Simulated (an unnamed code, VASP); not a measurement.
**HfZrGe4: VASP beside the unnamed code**

```
CELL_PARAMETERS angstrom
4.91280 0.00000 0.00000
0.00000 4.91280 0.00000
0.00000 0.00000 5.52361
ATOMIC_POSITIONS crystal
Zr 0.50000 0.50000 0.50000
Hf 0.00000 0.00000 0.00000
Ge 0.50000 0.00000 0.75475
Ge 0.00000 0.50000 0.24525
Ge 0.50000 0.00000 0.24525
Ge 0.00000 0.50000 0.75475
```

Change from the starting cell: species swapped into the Mg4SiGe type (P4/mmm, No. 123).

Alike in both runs: functional PBE; k mesh 8 × 8 × 8; occupations gaussian, width 0.1 eV; no spin polarisation.

The unnamed code relaxed the structure, and its values are those at the end. VASP's run is a single point on that final structure, the one shown.

|  | VASP | unnamed code |
| --- | --- | --- |
| version | VASP 6.6.1 | unnamed code |
| potentials or method | VASP PAW PBE potentials, release 64 (Zr_sv, Hf_pv, Ge_d) | scalar-relativistic, plane waves, PAW |
| plane-wave cutoff (eV) | 500 | 420 |
| valence electrons in the cell | 78 | 94 |

|  | VASP | unnamed code | unnamed code less VASP |
| --- | --- | --- | --- |
| gap on the k mesh at the Fermi level (eV) | none | none | - |
| pressure (GPa) | -0.1 | 0.0 | +0.13 |
| rms of the force components (eV/Å) | 0.006 | 0.000 | -0.0054 |

A gap of «none» marks a metal or a gap that the smearing closes. VASP's potentials hold 78 valence electrons a cell and the unnamed code's 94, so a difference there can come from the potentials and not from the codes.

Neither program's run includes spin-orbit coupling.

How long it took:

|  | VASP | unnamed code |
| --- | --- | --- |
| wall time | not given | 6.1 min |
| run on | 1 core | 1 thread |
| processor | virtual AMD Turin | Intel Xeon at 2.5 GHz (Skylake/Cascade Lake) |
| launch command | `mpirun -np 1 vasp_std > vasp.out` | `dft run input.yaml --threads 1 --pin off --max-ram 2560MiB --backend cpu --events-out ev --progress --plain --runs-dir out` |

Each time is that of a single run on a host shared with other jobs, which can slow it. The unnamed code's time covers its whole relaxation, of 5 steps. The unnamed code was a development build. These times show the scale of the cost.
